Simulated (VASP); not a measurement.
# Ge (Fd-3m) in VASP: settings compared

Ge is run at these levels: r2SCAN, PBE; tasks: single point.

Everything below comes from runs of VASP 6.6.1. Logs are shortened: lines on timing, memory, paths and dates and some standing lists are left out, and cuts for length are marked.

**The experiment to reproduce.**

From “Temperature-dependent photoluminescence in Ge: experiment and theory”, 2020, arxiv:2003.00143, for a bulk crystal of Ge at 0 K: band gap 0.744 eV (indirect).

How close the calculation comes is told below.

## Step 1: The cell of the first run

Symmetry: Fd-3m, No. 227, cubic system. The conventional cell has a = 5.658 Å, b = 5.658 Å, c = 5.658 Å, α = 90.00°, β = 90.00°, γ = 90.00°. Ge (site symmetry -43m) has 4 Ge at 2.45 Å within 3.2 Å.

## Step 2: Single point, r2SCAN

POSCAR

```
Ge
1.0
    0.0000000000      2.8289100000      2.8289100000
    2.8289100000      0.0000000000      2.8289100000
    2.8289100000      2.8289100000      0.0000000000
Ge
2
Direct
    0.7500000000      0.7500000000      0.7500000000
    0.5000000000      0.5000000000      0.5000000000
```

INCAR.step1

```
PREC = Accurate ; ENCUT = 520
ISMEAR = 1 ; SIGMA = 0.01
LREAL = False ; LASPH = True
NELM = 60 ; NBANDS = 21
GGA = PE ; ALGO = Normal
EDIFF = 1E-4 ; LWAVE = True
LCHARG = False
```

INCAR.step2

```
PREC = Accurate ; ENCUT = 520
EDIFF = 1E-7 ; ISMEAR = 1
SIGMA = 0.01 ; LREAL = False
LASPH = True ; NELM = 60
ALGO = Normal ; ISIF = 2
LWAVE = False ; LCHARG = True
METAGGA = R2SCAN ; LMIXTAU = True
LELF = True ; LVHAR = True
NBANDS = 21 ; ISTART = 1
```

KPOINTS

```
regular mesh
0
Gamma
  8 8 8
```

Potentials or basis: VASP PAW PBE potentials, release 64 (Ge_d).

On the command line:

```sh
$ cat potpaw_PBE.64/Ge_d/POTCAR > POTCAR
$ cp INCAR.step1 INCAR
$ mpirun -np 1 vasp_std > vasp.out
$ cp INCAR.step2 INCAR
$ mpirun -np 1 vasp_std > vasp.out
```

OUTCAR:

```text
PREC = Accurate
   ENCUT = 520
   EDIFF = 1E-7
   ISMEAR = 1
   LREAL = False
   LASPH = True
   NELM = 60
   ISIF = 2
   METAGGA = R2SCAN
   ISTART = 1

 ion  position               nearest neighbor table
   1  0.750  0.750  0.750-   2 2.45   2 2.45   2 2.45   2 2.45
   2  0.500  0.500  0.500-   1 2.45   1 2.45   1 2.45   1 2.45

  LATTYP: Found a face centered cubic cell.
 ALAT       =     5.6578200000

  Lattice vectors:

 A1 = (   0.0000000000,   2.8289100000,   2.8289100000)
 A2 = (   2.8289100000,   0.0000000000,   2.8289100000)
 A3 = (   2.8289100000,   2.8289100000,   0.0000000000)

Analysis of symmetry for initial positions (statically):
=====================================================================
 Subroutine PRICEL returns:
 Original cell was already a primitive cell.

 Routine SETGRP: Setting up the symmetry group for a
 face centered cubic supercell.

 Subroutine GETGRP returns: Found 48 space group operations
 (whereof 24 operations were pure point group operations)
 out of a pool of 48 trial point group operations.

The static configuration has the point symmetry T_d .
 The point group associated with its full space group is O_h .

Analysis of symmetry for dynamics (positions and initial velocities):
=====================================================================
 Subroutine PRICEL returns:
 Original cell was already a primitive cell.

 Routine SETGRP: Setting up the symmetry group for a
 face centered cubic supercell.

 Subroutine GETGRP returns: Found 48 space group operations
 (whereof 24 operations were pure point group operations)
 out of a pool of 48 trial point group operations.

The dynamic configuration has the point symmetry T_d .
 The point group associated with its full space group is O_h .

 Subroutine INISYM returns: Found 48 space group operations
 (whereof 24 operations are pure point group operations),
 and found     1 'primitive' translations

----------------------------------------------------------------------------------------

                                     Primitive cell

  volume of cell :      45.2780

  direct lattice vectors                    reciprocal lattice vectors
     0.000000000  2.828910000  2.828910000    -0.176746521  0.176746521  0.176746521
     2.828910000  0.000000000  2.828910000     0.176746521 -0.176746521  0.176746521
     2.828910000  2.828910000  0.000000000     0.176746521  0.176746521 -0.176746521

  length of vectors
     4.000682889  4.000682889  4.000682889     0.306133954  0.306133954  0.306133954

  position of ions in fractional coordinates (direct lattice)
     0.750000000  0.750000000  0.750000000
     0.500000000  0.500000000  0.500000000

  ion indices of the primitive-cell ions
   primitive index   ion index
                 1           1
                 2           2

----------------------------------------------------------------------------------------

 KPOINTS: regular mesh

Automatic generation of k-mesh.
 Grid dimensions read from file:
 generate k-points for:    8    8    8

 Generating k-lattice:

  Cartesian coordinates                     Fractional coordinates (reciprocal lattice)
    -0.022093315  0.022093315  0.022093315     0.125000000  0.000000000  0.000000000
     0.022093315 -0.022093315  0.022093315     0.000000000  0.125000000  0.000000000
     0.022093315  0.022093315 -0.022093315     0.000000000  0.000000000  0.125000000

  Length of vectors
     0.038266744  0.038266744  0.038266744

  Shift w.r.t. Gamma in fractional coordinates (k-lattice)
     0.000000000  0.000000000  0.000000000

 Subroutine IBZKPT returns following result:
 ===========================================

 Found     29 irreducible k-points:

 Following reciprocal coordinates:
            Coordinates               Weight
  0.000000  0.000000  0.000000      1.000000
  0.125000  0.000000  0.000000      8.000000
  0.250000  0.000000  0.000000      8.000000
  0.375000  0.000000  0.000000      8.000000
  0.500000  0.000000  0.000000      4.000000
  0.125000  0.125000  0.000000      6.000000
[... 16 lines left out ...]
  0.500000  0.250000  0.125000     48.000000
 -0.375000  0.250000  0.125000     24.000000
 [... further k-points ...]
   k-points           NKPTS =     29   k-points in BZ     NKDIM =     29   number of bands    NBANDS=     21
   number of dos      NEDOS =    301   number of ions     NIONS =      2
   total plane-waves  NPLWV =  27000
   dimension x,y,z NGX =    30 NGY =   30 NGZ =   30
   dimension x,y,z NGXF=    60 NGYF=   60 NGZF=   60
   ions per type =               2
   NGX,Y,Z   is equivalent  to a cutoff of  12.47, 12.47, 12.47 a.u.
   NGXF,Y,Z  is equivalent  to a cutoff of  24.93, 24.93, 24.93 a.u.
 SYSTEM =  unknown system
   PREC   = accura    normal or accurate (medium, high low for compatibility)
   ISTART =      1    job   : 0-new  1-cont  2-samecut
   ICHARG =      0    charge: 1-file 2-atom 10-const
   ISPIN  =      1    spin polarized calculation?
   LNONCOLLINEAR =      F non collinear calculations
   LSORBIT =      F    spin-orbit coupling
   LASPH  =      T    aspherical Exc in radial PAW
   ENCUT  =  520.0 eV  38.22 Ry    6.18 a.u.   7.44  7.44  7.44*2*pi/ulx,y,z
   NELM   =     60;   NELMIN=  2; NELMDL=  0     # of ELM steps
   EDIFF  = 0.1E-06   stopping-criterion for ELM
   LREAL  =      F    real-space projection
   EDIFFG = 0.1E-05   stopping-criterion for IOM
   NSW    =      0    number of steps for IOM
   IBRION =     -1    ionic relax: 0-MD 1-quasi-New 2-CG
   NFREE  =      0    steps in history (QN), initial steepest desc. (CG)
   ISIF   =      2    stress and relaxation
   ISYM   =      2    0-nonsym 1-usesym 2-fastsym
   POTIM  = 0.5000    time-step for ionic-motion
   TEBEG  =    0.0;   TEEND  =   0.0 temperature during run
   PSTRESS=    0.0 pullay stress
   NELECT =      28.0000    total number of electrons
   NUPDOWN=      -1.0000    fix difference up-down
   EMIN   =  10.00;   EMAX   =-10.00  energy-range for DOS
   EFERMI =   0.00;   METHOD = LEGACY
   ISMEAR =     1;   SIGMA  =   0.01  broadening in eV -4-tet -1-fermi 0-gaus
   EFERMI_NEDOS =   21; number of points for ismear=-14 and -15
   IALGO  =     38    algorithm
   IMIX   =      4    mixing-type and parameters
     AMIX     =   0.40;   BMIX     =  1.00
     AMIX_MAG =   1.60;   BMIX_MAG =  1.00
  volume/ion in A,a.u.               =      22.64       152.78
  Fermi-wavevector in a.u.,A,eV,Ry     =   1.394756  2.635708 26.468033  1.945346
  Thomas-Fermi vector in A             =   2.518275
   LORBIT       =      0    0 simple, 1 ext, 2 COOP (PROOUT), +10 PAW based schemes
   METAGGA = R2SCAN    functional components
   LHFCALC =     F    Hartree Fock is set to
   AEXX    =    0.0000 exact exchange contribution
   IVDW    =     0    specifies the selected vdW correction
   LEPSILON=     F    determine dielectric tensor
   LRPA    =     F    only Hartree local field effects (RPA)
 non-spin polarized calculation
 Methfessel and Paxton  Order N= 1 SIGMA  =   0.01
  energy-cutoff  :      520.00
  volume of cell :       45.28
 maximum number of plane-waves:      1243
 NGX is ok and might be reduce to    30
   NGX = 15   NGY = 15   NGZ = 15

 number of electron      28.0000022 magnetization

 Free energy of the ion-electron system (eV)
  ---------------------------------------------------
  ext. energy  EPLUGINS =         0.00000000
  ---------------------------------------------------
  free energy    TOTEN  =       -27.73497211 eV

  energy without entropy =      -27.73497211  energy(sigma->0) =      -27.73497211

 E-fermi :   4.8614     XC(G=0): -10.8184

 val. band max:        4.8027434380   @ k =   0.0000   0.0000   0.0000
 cond. band min:       5.2068800622   @ k =   0.0000   0.0000   0.0000
 fundamental gap:      0.4041366241
 Fermi energy:         4.8614269549

 k-point     1 :       0.0000    0.0000    0.0000
  band No.  band energies     occupation
      1     -20.6924      2.00000
      2     -20.6924      2.00000
      3     -20.6924      2.00000
      4     -20.6530      2.00000
      5     -20.6530      2.00000
      6     -20.4354      2.00000
[... 13 lines left out ...]
     20      14.7373      0.00000
     21      14.7373      0.00000

 k-point     2 :       0.1250    0.0000    0.0000
  band No.  band energies     occupation
      1     -20.7008      2.00000
      2     -20.7007      2.00000
      3     -20.6898      2.00000
      4     -20.6410      2.00000
      5     -20.6410      2.00000
      6     -20.4457      2.00000
[... 13 lines left out ...]
     20      13.8579      0.00000
     21      13.8579      0.00000

 k-point     3 :       0.2500    0.0000    0.0000
  band No.  band energies     occupation
      1     -20.7113      2.00000
      2     -20.7112      2.00000
      3     -20.6835      2.00000
      4     -20.6229      2.00000
      5     -20.6229      2.00000
      6     -20.4586      2.00000
[... 13 lines left out ...]
     20      13.6114      0.00000
     21      13.6114      0.00000

 k-point     4 :       0.3750    0.0000    0.0000
  band No.  band energies     occupation
      1     -20.7165      2.00000
      2     -20.7164      2.00000
      3     -20.6770      2.00000
      4     -20.6120      2.00000
      5     -20.6119      2.00000
      6     -20.4651      2.00000
[... 13 lines left out ...]
     20      14.8482      0.00000
     21      14.8483      0.00000

 k-point     5 :       0.5000    0.0000    0.0000
  band No.  band energies     occupation
      1     -20.7177      2.00000
      2     -20.7177      2.00000
      3     -20.6742      2.00000
      4     -20.6090      2.00000
      5     -20.6090      2.00000
      6     -20.4662      2.00000
[... 13 lines left out ...]
     20      16.6842      0.00000
     21      16.6983      0.00000
[... 382 lines left out ...]
     20      17.1504      0.00000
     21      18.3176      0.00000

 k-point    22 :       0.3750    0.2500    0.1250
  band No.  band energies     occupation
      1     -20.7222      2.00000
      2     -20.7195      2.00000
      3     -20.6749      2.00000
      4     -20.6147      2.00000
      5     -20.5849      2.00000
      6     -20.5137      2.00000
[... 13 lines left out ...]
     20      15.6036      0.00000
     21      15.8036      0.00000

 k-point    23 :       0.5000    0.2500    0.1250
  band No.  band energies     occupation
      1     -20.7345      2.00000
      2     -20.7263      2.00000
      3     -20.6523      2.00000
      4     -20.5990      2.00000
      5     -20.5715      2.00000
      6     -20.5224      2.00000
[... 13 lines left out ...]
     20      15.0592      0.00000
     21      17.0265      0.00000

 k-point    24 :      -0.3750    0.2500    0.1250
  band No.  band energies     occupation
      1     -20.7399      2.00000
      2     -20.7277      2.00000
      3     -20.6421      2.00000
      4     -20.5876      2.00000
      5     -20.5730      2.00000
      6     -20.5172      2.00000
[... 13 lines left out ...]
     20      16.4299      0.00000
     21      16.9478      0.00000

 [... further k-points ...]

------------------------ aborting loop because EDIFF is reached ----------------------------------------

  FORCE on cell =-STRESS in cart. coord.  units (eV):
  Direction    XX          YY          ZZ          XY          YZ          ZX
  --------------------------------------------------------------------------------------
  -------------------------------------------------------------------------------------
  Total        0.1827162      0.1827162      0.1827162      0.0000000      0.0000000     -0.0000000
  in kB        6.4654715      6.4654715      6.4654715      0.0000000      0.0000000     -0.0000000
  external PRESSURE =       6.4654715 kB  Pullay stress =       0.0000000 kB

 VOLUME and BASIS-vectors are now :
 -----------------------------------------------------------------------------
  energy-cutoff  :      520.00
  volume of cell :       45.28
      direct lattice vectors                 reciprocal lattice vectors
     0.000000000  2.828910000  2.828910000    -0.176746521  0.176746521  0.176746521
     2.828910000  0.000000000  2.828910000     0.176746521 -0.176746521  0.176746521
     2.828910000  2.828910000  0.000000000     0.176746521  0.176746521 -0.176746521

 POSITION                                       TOTAL-FORCE (eV/Angst)
 -----------------------------------------------------------------------------------
      4.24336      4.24336      4.24336        -0.000000      0.000000      0.000000
      2.82891      2.82891      2.82891         0.000000     -0.000000     -0.000000
 -----------------------------------------------------------------------------------
    total drift:                                0.000000     -0.000000     -0.000000

  FREE ENERGIE OF THE ION-ELECTRON SYSTEM (eV)
  ---------------------------------------------------
  free  energy   TOTEN  =       -27.7349721094 eV

  energy  without entropy=      -27.7349721094  energy(sigma->0) =      -27.73497211
```

Run time: 1.7 min. Hardware: 1 thread of Intel Xeon Platinum 8259CL at 2.50GHz (Skylake/Cascade Lake), shared host; peak memory 0.18 GiB.

What came out:

- Free energy: -27.7350 eV
- Pressure: 0.6 GPa
- Band gap on the k mesh: 0.40 eV, direct

Caveat: the PAW data sets were made with another functional, which shifts forces and pressure a little.

[end of part 1 of 2]
